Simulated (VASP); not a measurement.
Input of a VASP 6.6.1 run:

The input INCAR:

```
SYSTEM = Mg
  PREC = Accurate
  ENCUT = 520
  EDIFF = 1E-6
  ISMEAR = 1
  SIGMA = 0.1
  LREAL = .False.
  LASPH = .True.
  NELM = 120
  ALGO = Normal
  ISIF = 2
  LWAVE = .False.
  LCHARG = .False.
  LDIPOL = .True.
  IDIPOL = 3
  DIPOL = 0.5 0.5 0.379
  GGA = PS
  IVDW = 13
  NBANDS = 10
  GGA_COMPAT = .False.
  NELMDL = -8
```

KPOINTS

```
regular mesh
0
Gamma
  12 12 1
  0 0 0
```

POSCAR

```
Mg
1.0
    3.1251710931      0.0000000000      0.0000000000
   -1.5625855466      2.7064775578      0.0000000000
    0.0000000000      0.0000000000     25.1567271062
Mg
3
Direct
    0.6666666667      0.3333333333      0.2782555922
    0.3333333333      0.6666666667      0.3791810618
    0.6666666667      0.3333333333      0.4783998024
```

Potentials or basis: VASP PAW PBE potentials, release 64 (Mg).

Launch:

```console
$ cat potpaw_PBE.64/Mg/POTCAR > POTCAR
$ mpirun -np 1 vasp_std > vasp.out
```

**Question.** Estimate the largest force.

**Answer.** 0.185 eV/Å.

**Question.** Estimate the dispersion energy per atom.

**Answer.** -0.051 eV.

**Question.** Estimate the band gap on the k mesh.

**Answer.** Zero (bands 3 and 4 overlap by 1.31 eV).

Forces in eV/Å, atoms in the order of the input:
```
Mg   0.000  0.000 -0.111
Mg   0.000  0.000 -0.073
Mg   0.000  0.000  0.185
```

Caveat: the PAW data sets were made with another functional, which shifts forces and pressure a little.

Run time: the PBEsol+D4 single point behind this (3 atoms in its input) took 65 s of wall time on one MPI rank of Intel Xeon 8481C. The host was shared, so the time is rough.
